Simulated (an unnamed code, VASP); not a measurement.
**Ge in VASP and in the unnamed code**

```
Ge
1.0
     0.00000    2.88574    5.11566
     2.63050    0.00000    5.11566
     2.63050    2.88574    0.00000
Ge
4
Direct
  0.78187 0.78187 0.21813
  0.21813 0.21813 0.78187
  0.27351 0.72649 0.27351
  0.72649 0.27351 0.72649
```

Alike in both runs: task single point; functional PBE; k mesh 6 × 6 × 6; occupations gaussian, width 0.1 eV; no spin polarisation.

```csv
,VASP,unnamed code
version,VASP 6.6.1,unnamed code
potentials or method,"VASP PAW PBE potentials, release 64 (Ge_d)","scalar-relativistic, plane waves, PAW"
plane-wave cutoff (eV),500,420
valence electrons in the cell,56,56
```

|  | VASP | unnamed code | unnamed code less VASP |
| --- | --- | --- | --- |
| gap on the k mesh at the Fermi level (eV) | none | none | - |
| pressure (GPa) | 0.2 | 0.2 | +0.05 |
| traceless stress, the component that is largest in VASP (GPa) | 1.99 | 1.98 | -0.005 |
| rms of the force components (eV/Å) | 0.009 | 0.008 | -0.0006 |

Atom by atom the forces differ by 0.001 eV/Å (rms over components). A gap of «none» marks a metal or a gap that the smearing closes. The functional is the same, so the differences come from potentials, cutoffs and numerics.

How long it took:

- unnamed code: 6.7 s of wall time on 1 thread of an Intel Xeon Platinum 8259CL (Skylake/Cascade Lake), started by `dft run input.yaml --threads 1 --pin off --max-ram 2560MiB --backend cpu --events-out ev --progress --plain --runs-dir out`.

Each run was timed once on a shared host, so it is rough. A run may also have computed things that aren't shown. The unnamed code was a development build. These times show the scale of the cost.
